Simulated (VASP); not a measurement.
Wanted: the native input for a VASP 6.6.1 run.

```yaml
Task: single point
Functional: PBEsol
Potentials_or_basis: VASP PAW PBE potentials, release 64 (Te, Pt)
Cutoff: 520 eV
k_mesh: 12 × 12 × 10
Occupations: gaussian, width 0.1 eV
Spin: no spin polarisation
Dipole_correction: no
Further_INCAR_settings: ALGO = Normal; EDIFF = 1e-07; NBANDS = 24
```

The structure of TePt lies in POSCAR:

```
TePt
1.0
    4.2231471745      0.0000000000      0.0000000000
   -2.1115735872      3.6573527370      0.0000000000
    0.0554164926      0.0000000000      5.5416492602
Te Pt
2 2
Direct
    0.3333333333      0.6666666667      0.2500000000
    0.6666666666      0.3333333333      0.7500000000
    0.0000000000      0.0000000000      0.0000000000
    0.0000000000      0.0000000000      0.5000000000
```

This cell differs from its parent crystal: shear of c along a, cell held: +1.0 %, then relaxed in part.

These files were run (other wordings do the same):

INCAR

```
SYSTEM = TePt
ALGO = Normal
EDIFF = 1E-7
ENCUT = 520
GGA = PS
ISIF = 2
ISMEAR = 0
LASPH = .TRUE.
LCHARG = .FALSE.
LREAL = .FALSE.
LWAVE = .FALSE.
NBANDS = 24
NELM = 100
PREC = Accurate
SIGMA = 0.1
```

KPOINTS

```
k-points
0
G
  12 12 10
  0 0 0
```

Potentials or basis: VASP PAW PBE potentials, release 64 (Te, Pt).

Command:

```bash
$ cat potpaw_PBE.64/Te/POTCAR potpaw_PBE.64/Pt/POTCAR > POTCAR
$ mpirun -np 1 vasp_std > vasp.out
```

It gave:

| Property | Result |
| --- | --- |
| Pressure | -0.1 GPa |
| Band gap on the k mesh | zero (band 16 reaches 10.44 eV, above the bottom of band 17 at 9.08 eV) |

Caveat: the cell differs from its parent crystal (shear of c along a, cell held: +1.0 %, then relaxed in part); the PAW data sets were made with another functional, which shifts forces and pressure a little; spin-orbit coupling is left out, which moves the levels of the heavy elements.

Wall time 26 min on 1 thread of AMD EPYC 7R13, on a shared host, peak memory 0.74 GiB.
